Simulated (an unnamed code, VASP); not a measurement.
**Two plane-wave programs on MgSe**

The input INCAR:

```
PREC = Accurate
ENCUT = 600
EDIFF = 1E-6
ISMEAR = 0
SIGMA = 0.01
LREAL = False
LASPH = True
NELM = 120
ALGO = Normal
ISIF = 2
LWAVE = False
LCHARG = True
GGA = PE
LELF = True
LVHAR = True
NBANDS = 11
GGA_COMPAT = False
```

Contents of KPOINTS:

```
Automatic mesh
0
Gamma
  6 6 6
```

POSCAR

```
MgSe
1.0
    0.0000000000      2.9975937576      2.9975937576
    2.9975937576      0.0000000000      2.9975937576
    2.9975937576      2.9975937576      0.0000000000
Mg Se
1 1
Direct
    0.0000000000      0.0000000000      0.0000000000
    0.2500000000      0.2500000000      0.2500000000
```

Input for the unnamed code:

```yaml
crystal:
  lattice:
    - [0.0, 2.9975937576, 2.9975937576]
    - [2.9975937576, 0.0, 2.9975937576]
    - [2.9975937576, 2.9975937576, 0.0]
  atoms:
    - { symbol: Mg, position: [0.0, 0.0, 0.0] }
    - { symbol: Se, position: [0.25, 0.25, 0.25] }
kpoints:
  mp_grid: { grid: [6, 6, 6] }
hamiltonian:
  xc: pbe
scf:
  occupations: { method: fixed }
  n_extra_bands: 4
output:
  forces: true
  stress: true
  eigenvalues: true
```

Alike in both runs: task single point; functional PBE; k mesh 6 × 6 × 6; no spin polarisation.

|  | VASP | unnamed code |
| --- | --- | --- |
| version | VASP 6.6.1 | unnamed code |
| potentials or method | VASP PAW PBE potentials, release 64 (Mg, Se) | plane waves, PAW |
| plane-wave cutoff (eV) | 600 | 420 |
| occupations | gaussian, width 0.01 eV | fixed |
| valence electrons in the cell | 8 | 26 |

```tsv
	VASP	unnamed code	unnamed code less VASP
gap on the k mesh at the Fermi level (eV)	2.54	2.54	+0.008
pressure (GPa)	0.0	0.0	+0.05
```

VASP's potentials hold 8 valence electrons a cell and the unnamed code's 26, so a difference there can come from the potentials and not from the codes.

How long it took:

|  | unnamed code | VASP |
| --- | --- | --- |
| wall time | 0.86 s | not given |
| run on | 2 threads | 1 core |
| processor | Arm Neoverse V1 | AMD EPYC 9R45 (Zen 5) |
| launch command | `dft run input.yaml --threads 2 --pin off --max-ram 2764MiB --backend cpu --events-out ev --progress --plain --runs-dir out` | `mpirun -np 1 vasp_std > vasp.out` |

Each run was timed once on a shared host, so it is rough. A time includes anything else that the run computed. The unnamed code was a development build. These times show the scale of the cost.
